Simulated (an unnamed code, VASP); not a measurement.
## CuI in VASP and in the unnamed code

Contents of POSCAR:

```
CuI
1.0
    0.0000000000      3.0120427040      3.0120427040
    3.0120427040      0.0000000000      3.0120427040
    3.0120427040      3.0120427040      0.0000000000
Cu I
1 1
Direct
    0.2500000000      0.2500000000      0.2500000000
    0.0000000000      0.0000000000      0.0000000000
```

Contents of INCAR.step1:

```
ALGO     = Normal         # electronic algorithm
EDIFF    = 1E-5           # SCF threshold, eV
ENCUT    = 520            # plane-wave cutoff, eV
GGA      = PE             # functional
ISIF     = 2              # what is computed and relaxed
ISMEAR   = 0              # smearing method
LASPH    = True           # aspherical terms in the spheres
LCHARG   = False          # write CHGCAR
LREAL    = False          # projectors in reciprocal space
LWAVE    = True           # write WAVECAR
NBANDS   = 16             # bands
NELM     = 100            # most SCF steps
PREC     = Accurate       # precision mode
SIGMA    = 0.01           # smearing width, eV
```

Contents of INCAR.step2:

```
AEXX     = 0.25           # exact-exchange fraction
ALGO     = Normal         # electronic algorithm
EDIFF    = 1E-6           # SCF threshold, eV
ENCUT    = 520            # plane-wave cutoff, eV
ISIF     = 2              # what is computed and relaxed
ISMEAR   = 0              # smearing method
ISTART   = 1            
LASPH    = True           # aspherical terms in the spheres
LCHARG   = False          # write CHGCAR
LHFCALC  = True           # exact exchange
LMIXTAU  = True         
LREAL    = False          # projectors in reciprocal space
LWAVE    = False          # write WAVECAR
METAGGA  = R2SCAN         # meta-GGA
NBANDS   = 16             # bands
NELM     = 100            # most SCF steps
PREC     = Accurate       # precision mode
PRECFOCK = Normal       
SIGMA    = 0.01           # smearing width, eV
```

Contents of KPOINTS:

```
k-points
0
Gamma
  6 6 6
```

Input for the unnamed code:

```yaml
crystal:
  lattice:
    - [0.0, 3.012042704, 3.012042704]
    - [3.012042704, 0.0, 3.012042704]
    - [3.012042704, 3.012042704, 0.0]
  atoms:
    - { symbol: Cu, position: [0.25, 0.25, 0.25] }
    - { symbol: I, position: [0.0, 0.0, 0.0] }
kpoints:
  mp_grid: { grid: [6, 6, 6] }
  band_path:
    path:
      - [0.0, 0.0, 0.0]
      - [-0.5, -0.5, 0.0]
      - [-0.375, -0.375, 0.25]
      - [-0.375, 0.0, 0.375]
      - [0.0, 0.0, 0.5]
      - [-0.5, -0.25, 0.25]
    npoints: 1
hamiltonian:
  xc: r2scan0
scf:
  occupations: { method: fixed }
  n_extra_bands: 4
output:
  forces: true
  stress: true
  eigenvalues: true
```

Alike in both runs: task single point; functional r2SCAN0; k mesh 6 × 6 × 6; no spin polarisation.

|  | VASP | unnamed code |
| --- | --- | --- |
| version | VASP 6.6.1 | unnamed code |
| potentials or method | VASP PAW PBE potentials, release 64 (Cu, I) | plane waves, PAW |
| plane-wave cutoff (eV) | 520 | 500 |
| occupations | gaussian, width 0.01 eV | fixed |
| valence electrons in the cell | 18 | 36 |

```tsv
	VASP	unnamed code	unnamed code less VASP
gap on the k mesh at the Fermi level (eV)	3.62	3.67	+0.054
pressure (GPa)	0.5	0.8	+0.32
```

VASP's potentials were made for PBE, not for r2SCAN0. VASP's potentials hold 18 valence electrons a cell and the unnamed code's 36, so a difference there can come from the potentials and not from the codes. The unnamed code's warnings: stress exchange threshold loose, stress scf threshold loose.

Neither program's run includes spin-orbit coupling.

Cost of the runs:

- unnamed code: 98 s of wall time on 2 threads of an Arm Neoverse V2, started by `dft run input.yaml --threads 2 --pin off --max-ram 2211MiB --backend cpu --events-out ev --progress --plain --runs-dir out`.

Each run was timed once on a host shared with other jobs, which can slow it. A run may also have computed things that aren't shown. The unnamed code was a development build.
